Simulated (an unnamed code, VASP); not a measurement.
## Two plane-wave programs on AlN

INCAR

```
SYSTEM = AlN
ALGO = Normal ; DIPOL = 0.5 0.5 0.374
EDIFF = 1E-6 ; ENCUT = 520
GGA = PE ; GGA_COMPAT = .FALSE.
IDIPOL = 3 ; ISIF = 2
ISMEAR = 0 ; IVDW = 12
LASPH = .TRUE. ; LCHARG = .FALSE.
LDIPOL = .TRUE. ; LREAL = .FALSE.
LWAVE = .FALSE. ; NBANDS = 16
NELM = 120 ; NELMDL = -8
PREC = Accurate ; SIGMA = 0.05
```

KPOINTS

```
k-points
0
G
  9 9 1
  0 0 0
```

POSCAR

```
AlN
1.0
    3.1214342214      0.0000000000      0.0000000000
   -1.5607171107      2.7032413320      0.0000000000
    0.0000000000      0.0000000000     17.5000000000
Al N
2 2
Direct
    0.3333333333      0.6666666667      0.2571428571
    0.3333333333      1.0000000000      0.4914285714
    0.6666666667      0.3333333333      0.2571428571
    0.0000000000      1.3333333333      0.4914285714
```

Input for the unnamed code:

```yaml
crystal:
  lattice:
    - [3.1214342214, 0.0, 0.0]
    - [-1.5607171107, 2.703241332, 0.0]
    - [0.0, 0.0, 17.5]
  atoms:
    - { symbol: Al, position: [0.3333333333, 0.6666666667, 0.2571428571] }
    - { symbol: "N", position: [0.6666666667, 0.3333333333, 0.2571428571] }
    - { symbol: Al, position: [0.3333333333, 1.0, 0.4914285714] }
    - { symbol: "N", position: [0.0, 1.3333333333, 0.4914285714] }
basis:
  ecutwfc: 420
kpoints:
  mp_grid: { grid: [9, 9, 1] }
hamiltonian:
  xc: pbe
  dispersion: d3bj
scf:
  occupations: { method: gaussian, width: 0.05 }
output:
  forces: true
  eigenvalues: true
efield:
  axis: 3
  dipole_correction: true
  ramp_width: 0.04
```

Alike in both runs: task single point; functional PBE; dispersion D3(BJ); k mesh 9 × 9 × 1; occupations gaussian, width 0.05 eV; no spin polarisation.

|  | VASP | unnamed code |
| --- | --- | --- |
| version | VASP 6.6.1 | unnamed code |
| potentials or method | VASP PAW PBE potentials, release 64 (Al, N) | scalar-relativistic, plane waves, PAW |
| plane-wave cutoff (eV) | 520 | 420 |
| valence electrons in the cell | 16 | 16 |

```csv
,VASP,unnamed code,unnamed code less VASP
gap on the k mesh at the Fermi level (eV),2.46,2.46,+0.001
least direct gap on the mesh (eV),3.24,3.24,0.000
rms of the force components (eV/Å),0.044,0.044,-0.0001
```

Time and hardware:

- unnamed code: 2.4 s of wall time on 4 threads of an Arm Neoverse V1, started by `dft run input.yaml --threads 4 --pin off --max-ram 12288MiB --backend cpu --events-out ev --progress --plain --runs-dir out`.

Each time is that of a single run on a shared host, so it is rough. A time includes anything else that the run computed. The unnamed code was a development build. These times show the scale of the cost.
